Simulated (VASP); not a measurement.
A run of VASP 6.6.1 is set up as follows.

File POSCAR:

```
SiSb
1.0
    0.0000000000      2.7591990000      2.7591990000
    2.7591990000      0.0000000000      2.7591990000
    2.7591990000      2.7591990000      0.0000000000
Si Sb
1 1
Direct
    0.0000000000      0.0000000000      0.0000000000
    0.2500000000      0.2500000000      0.2500000000
```

The input INCAR.step1:

```
PREC = Accurate
ENCUT = 550
ISMEAR = 0
SIGMA = 0.0866
LREAL = False
LASPH = True
NELM = 120
NBANDS = 12
GGA = PE
ALGO = Normal
EDIFF = 1E-5
LWAVE = True
LCHARG = False
GGA_COMPAT = False
```

The input INCAR.step2:

```
PREC = Accurate
ENCUT = 550
EDIFF = 1E-6
ISMEAR = 0
SIGMA = 0.0866
LREAL = False
LASPH = True
NELM = 120
ALGO = Normal
ISIF = 2
LWAVE = False
LCHARG = False
METAGGA = R2SCAN
LMIXTAU = True
NBANDS = 12
ISTART = 1
GGA_COMPAT = False
```

KPOINTS

```
Automatic mesh
0
Gamma
  11 11 11
```

Potentials or basis: VASP PAW PBE potentials, release 64 (Si, Sb).

Run with:

```console
$ cat potpaw_PBE.64/Si/POTCAR potpaw_PBE.64/Sb/POTCAR > POTCAR
$ cp INCAR.step1 INCAR
$ mpirun -np 1 vasp_std > vasp.out
$ cp INCAR.step2 INCAR
$ mpirun -np 1 vasp_std > vasp.out
```

What does it give for the band gap on the k mesh?

Zero (an odd number of electrons rules out a gap without spin polarisation).

What does it give for the pressure?

30.9 GPa.

Caveat: the cell stands under pressure; the PAW data sets were made with another functional, which shifts forces and pressure a little; spin-orbit coupling is left out, which moves the levels of the heavy elements; an odd number of electrons without spin polarisation forces a metal; a magnetic or distorted state may lie lower.

Run time: the r2SCAN single point behind this (2 atoms in its input) took 2 min on one MPI rank of Intel Xeon (Emerald Rapids). The host was shared, so the time is rough.
